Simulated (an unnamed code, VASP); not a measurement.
# Sr2Si4Bi: VASP beside the unnamed code

```xyz
7
Lattice="5.4797 0.0000 0.0000 0.0000 5.4797 0.0000 0.0000 0.0000 6.4519" Properties=species:S:1:pos:R:3 pbc="T T T"
Sr    0.0000    0.0000    0.0000
Sr    2.7398    2.7398    0.0000
Si    0.0000    2.7398    2.0521
Si    2.7398    0.0000    2.0521
Si    0.0000    2.7398    4.3999
Si    2.7398    0.0000    4.3999
Bi    0.0000    0.0000    3.2260
```

Alike in both runs: functional PBE; k mesh 8 × 8 × 6; occupations gaussian, width 0.1 eV; no spin polarisation.

The unnamed code relaxed the structure, and its values are those at the end. VASP's run is a single point on that final structure, the one shown.

```csv
,VASP,unnamed code
version,VASP 6.6.1,unnamed code
potentials or method,"VASP PAW PBE potentials, release 64 (Sr_sv, Si, Bi_d)","scalar-relativistic, plane waves, PAW"
plane-wave cutoff (eV),520,420
valence electrons in the cell,51,51
```

|  | VASP | unnamed code | unnamed code less VASP |
| --- | --- | --- | --- |
| gap on the k mesh at the Fermi level (eV) | none | none | - |
| pressure (GPa) | 0.0 | 0.0 | -0.04 |
| rms of the force components (eV/Å) | 0.004 | 0.001 | -0.0030 |

A gap of «none» marks a metal or a gap that the smearing closes. The functional is the same, so the differences come from potentials, cutoffs and numerics.

Neither program's run includes spin-orbit coupling.

Cost of the runs:

|  | VASP | unnamed code |
| --- | --- | --- |
| wall time | not given | 121 s |
| run on | 1 core | 1 thread |
| processor | virtual AMD Turin | AMD EPYC 7R43 (Zen 3) |
| launch command | `mpirun -np 1 vasp_std > vasp.out` | `dft run input.yaml --threads 1 --pin off --max-ram 2560MiB --backend cpu --events-out ev --progress --plain --runs-dir out` |

Each run was timed once on a shared host, so it is rough. The unnamed code's time covers its whole relaxation, of 5 steps. The unnamed code was a development build.
